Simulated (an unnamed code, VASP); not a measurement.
## One calculation of Li, two programs

File INCAR:

```
SYSTEM = Li
  PREC = Accurate
  ENCUT = 600
  EDIFF = 1E-6
  ISMEAR = 0
  SIGMA = 0.1
  LREAL = .FALSE.
  LASPH = .TRUE.
  NELM = 80
  ALGO = Fast
  ISIF = 3
  LWAVE = .FALSE.
  LCHARG = .FALSE.
  GGA = PE
  IBRION = 2
  NSW = 100
  EDIFFG = -0.01
```

The input KPOINTS:

```
Automatic mesh
0
G
  10 10 10
  0 0 0
```

Contents of POSCAR:

```
Li
1.0
   -2.8318129371      2.8318129371      3.9887653247
    2.8318129371     -2.8318129371      3.9887653247
    2.8318129371      2.8318129371     -3.9887653247
Li
6
Direct
    0.0000000000      0.0000000000      0.0000000000
    0.7500000000      0.2500000000      0.5000000000
    0.3750000000      0.6250000000      0.7500000000
    0.3750000000      0.1250000000      0.7500000000
    0.3750000000      0.6250000000      0.2500000000
    0.8750000000      0.6250000000      0.2500000000
```

Input for the unnamed code:

```yaml
crystal:
  lattice:
    - [-2.8318129371, 2.8318129371, 3.9887653247]
    - [2.8318129371, -2.8318129371, 3.9887653247]
    - [2.8318129371, 2.8318129371, -3.9887653247]
  atoms:
    - { symbol: Li, position: [0.0, 0.0, 0.0] }
    - { symbol: Li, position: [0.75, 0.25, 0.5] }
    - { symbol: Li, position: [0.375, 0.625, 0.75] }
    - { symbol: Li, position: [0.375, 0.125, 0.75] }
    - { symbol: Li, position: [0.375, 0.625, 0.25] }
    - { symbol: Li, position: [0.875, 0.625, 0.25] }
basis:
  ecutwfc: 420
kpoints:
  mp_grid: { grid: [10, 10, 10] }
hamiltonian:
  xc: pbe
scf:
  occupations: { method: gaussian, width: 0.1 }
output:
  forces: true
  stress: true
  eigenvalues: true
relax:
  adjacent_minimum: "off"
  f_tol: 0.01
  max_steps: 80
  cell: { stress_tol: 0.05 }
```

Alike in both runs: task relaxation of cell and atoms; functional PBE; k mesh 10 × 10 × 10; occupations gaussian, width 0.1 eV; no spin polarisation.

```csv
,VASP,unnamed code
version,VASP 6.6.1,unnamed code
potentials or method,"VASP PAW PBE potentials, release 64 (Li_sv)","scalar-relativistic, plane waves, PAW"
plane-wave cutoff (eV),600,420
valence electrons in the cell,18,18
```

```tsv
	VASP	unnamed code	unnamed code less VASP
gap on the k mesh at the Fermi level, each at its own relaxed structure (eV)	none	none	-
relaxed volume (Å³/atom)	21.15	21.32	+0.179
relaxed length of the cell vector where the two differ most in proportion (Å)	5.637	5.652	+0.0149
```

A gap of «none» marks a metal or a gap that the smearing closes.

Noted on VASP's run: the cutoff is under 1.25 times that of the potentials, so the pressure is a little rough.

Time and hardware:

- unnamed code: 19 s of wall time on 1 thread of an Arm Neoverse V2, started by `dft run input.yaml --threads 1 --pin off --max-ram 2560MiB --backend cpu --events-out ev --progress --plain --runs-dir out`.

Each time is that of a single run on a host shared with other jobs, which can slow it. The unnamed code's time covers its whole relaxation, of 2 steps. The unnamed code was a development build.
